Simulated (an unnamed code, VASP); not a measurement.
One calculation of Ca3Ta, two programs

```xyz
8
Lattice="7.1979 0.0000 0.0000 -3.5989 6.2335 0.0000 0.0000 0.0000 5.5197" Properties=species:S:1:pos:R:3 pbc="T T T"
Ca    3.5989    4.0158    1.3799
Ca   -1.6784    5.1247    4.1398
Ca    1.9206    1.1088    1.3799
Ca    0.0000    2.2177    4.1398
Ca    5.2773    1.1088    1.3799
Ca    1.6784    5.1247    4.1398
Ta    0.0000    4.1557    1.3799
Ta    3.5989    2.0778    4.1398
```

Alike in both runs: functional PBE; k mesh 3 × 3 × 4; occupations gaussian, width 0.1 eV; no spin polarisation.

The unnamed code relaxed the structure, and its values are those at the end. VASP's run is a single point on that final structure, the one shown.

|  | VASP | unnamed code |
| --- | --- | --- |
| version | VASP 6.6.1 | unnamed code |
| potentials or method | VASP PAW PBE potentials, release 64 (Ca_sv, Ta_pv) | scalar-relativistic, plane waves, PAW |
| plane-wave cutoff (eV) | 520 | 420 |
| valence electrons in the cell | 82 | 86 |

|  | VASP | unnamed code | unnamed code less VASP |
| --- | --- | --- | --- |
| gap on the k mesh at the Fermi level (eV) | none | none | - |
| pressure (GPa) | 0.0 | 0.0 | -0.03 |

A gap of «none» marks a metal or a gap that the smearing closes. VASP's potentials hold 82 valence electrons a cell and the unnamed code's 86, so a difference there can come from the potentials and not from the codes.

Spin-orbit coupling is off throughout.

Cost of the runs:

|  | unnamed code | VASP |
| --- | --- | --- |
| wall time | 24 s | not given |
| run on | 1 thread | 1 core |
| processor | Arm Neoverse V2 | AMD EPYC 9R45 (Zen 5) |
| launch command | `dft run input.yaml --threads 1 --pin off --max-ram 2560MiB --backend cpu --events-out ev --progress --plain --runs-dir out` | `mpirun -np 1 vasp_std > vasp.out` |

Each time is that of a single run on a shared host, so it is rough. The unnamed code's time covers its whole relaxation, of 5 steps. The unnamed code was a development build.
